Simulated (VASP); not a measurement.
**Li4NbO4: single point with PBEsol**

The system is Li4NbO4.

```xyz
9
Lattice="-3.8119 3.8119 1.6301 3.8119 -3.8119 1.6301 3.8119 3.8119 -1.6301" Properties=species:S:1:pos:R:3 pbc="T T T"
Li    1.6045    2.9526    0.0000
Li   -1.2644    2.6125    1.6301
Li    5.0763    1.1995    0.0000
Li    2.6125    1.2644    1.6301
Nb    0.0000    0.0000    0.0000
O     0.6077    5.7860    0.0000
O     1.9740    3.2042    1.6301
O     1.8379    0.6077    0.0000
O     3.2042   -1.9740    1.6301
```

This cell differs from its parent crystal: atom 1 (Li) moved by +0.405 Å along [1 0 0] and -0.405 Å along [0 1 0].

- Program: VASP 6.6.1
- Task: single point
- Functional: PBEsol
- Potentials or basis: VASP PAW PBE potentials, release 64 (Li_sv, Nb_sv, O)
- Cutoff: 520 eV
- k mesh: 10 × 10 × 10
- Occupations: gaussian, width 0.05 eV
- Spin: no spin polarisation

The largest force is 2.368 eV/Å. The band gap on the k mesh is zero (an odd number of electrons rules out a gap without spin polarisation).

Forces on the atoms (eV/Å):
```
Li  -1.705 -1.310  0.000
Li   0.229  0.034  0.000
Li  -0.038  0.284  0.000
Li  -0.230 -0.194  0.000
Nb   1.533  1.805  0.000
O   -0.049 -0.314  0.000
O    0.480  0.488  0.000
O   -0.126 -0.205  0.000
O   -0.094 -0.589  0.000
```

Levels at points of the mesh, in eV from the Fermi level:
| k point | band 23 | band 24 | band 25 | band 26 | band 27 | band 28 |
| --- | --- | --- | --- | --- | --- | --- |
| (0.00, 0.00, 0.00) | -1.79 | -1.41 | -1.35 | 2.96 | 3.12 | 3.43 |
| (0.50, 0.00, 0.00) | -1.79 | -1.49 | 1.98 | 2.06 | 3.65 | 4.47 |
| (0.50, 0.00, 0.50) | -1.83 | -1.49 | 1.94 | 2.11 | 3.64 | 4.47 |
| (0.50, 0.50, 0.00) | -1.95 | -1.62 | -1.47 | 2.96 | 3.14 | 3.47 |
| (0.00, 0.00, 0.50) | -1.84 | -1.81 | -1.39 | 2.96 | 3.12 | 3.52 |
| (0.50, 0.50, 0.50) | -1.98 | -1.84 | -1.17 | 2.98 | 3.08 | 3.15 |

Wall time 37 min on 1 thread of Oxide Virtual Turin-like Processor (shared host), peak memory 0.76 GiB.

Caveat: the cell differs from its parent crystal (atom 1 (Li) moved by +0.405 Å along [1 0 0] and -0.405 Å along [0 1 0]); the PAW data sets were made with another functional, which shifts forces and pressure a little; an odd number of electrons without spin polarisation forces a metal; a magnetic or distorted state may lie lower.
